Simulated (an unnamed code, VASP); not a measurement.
**One calculation of BAs, two programs**

Contents of INCAR:

```
ALGO = Normal
DIPOL = 0.5 0.5 0.658
EDIFF = 1E-6
ENCUT = 420
GGA = PS
GGA_COMPAT = False
IDIPOL = 3
ISIF = 2
ISMEAR = 0
IVDW = 12
LASPH = True
LCHARG = True
LDIPOL = True
LELF = True
LREAL = False
LVACPOTAV = True
LVHAR = True
LWAVE = False
NBANDS = 11
NELM = 120
NELMDL = -8
PREC = Accurate
SIGMA = 0.04
```

Contents of KPOINTS:

```
k-points
0
Gamma
  12 12 1
```

The input POSCAR:

```
BAs
1.0
    3.3554742269      0.0000000000      0.0000000000
   -1.6777371135      2.9059259222      0.0000000000
    0.0000000000      0.0000000000     21.6800000000
B As
1 1
Direct
    0.3333333333      0.6666666667      0.6590225431
    0.0000000000      0.0000000000      0.6562594584
```

Input for the unnamed code:

```yaml
crystal:
  lattice:
    - [3.3554742269, 0.0, 0.0]
    - [-1.6777371135, 2.9059259222, 0.0]
    - [0.0, 0.0, 21.68]
  atoms:
    - { symbol: B, position: [0.3333333333, 0.6666666667, 0.6590225431] }
    - { symbol: As, position: [0.0, 0.0, 0.6562594584] }
basis:
  ecutwfc: 420
kpoints:
  mp_grid: { grid: [12, 12, 1] }
hamiltonian:
  xc: pbesol
  dispersion: d3bj
  pseudopotentials: { kind: paw, paw: { folder: soft_1 } }
scf:
  occupations: { method: gaussian, width: 0.04 }
  n_extra_bands: 6
  max_iter: 160
output:
  forces: true
  eigenvalues: true
efield:
  axis: 3
  dipole_correction: true
```

Alike in both runs: task single point; functional PBEsol; dispersion D3(BJ); k mesh 12 × 12 × 1; occupations gaussian, width 0.04 eV; no spin polarisation.

```csv
,VASP,unnamed code
version,VASP 6.6.1,unnamed code
potentials or method,"VASP PAW PBE potentials, release 64 (B, As)","scalar-relativistic, plane waves, PAW"
plane-wave cutoff (eV),420,420
valence electrons in the cell,8,18
```

```tsv
	VASP	unnamed code	unnamed code less VASP
gap on the k mesh at the Fermi level (eV)	0.74	0.75	+0.012
least direct gap on the mesh (eV)	0.74	0.75	+0.012
rms of the force components (eV/Å)	0.045	0.048	+0.0030
```

VASP's potentials were made for PBE, not for PBEsol, and the unnamed code warns of the same on its side. Atom by atom the forces differ by 0.003 eV/Å (rms over components). VASP's potentials hold 8 valence electrons a cell and the unnamed code's 18, so a difference there can come from the potentials and not from the codes.

Cost of the runs:

- unnamed code: 3.3 s of wall time on 2 threads of an Arm Neoverse V2, started by `dft run input.yaml --threads 2 --pin off --max-ram 5120MiB --backend cpu --events-out ev --progress --plain --runs-dir out`.

Each time is that of a single run on a host shared with other jobs, which can slow it. A time includes anything else that the run computed. The unnamed code was a development build. These times show the scale of the cost.
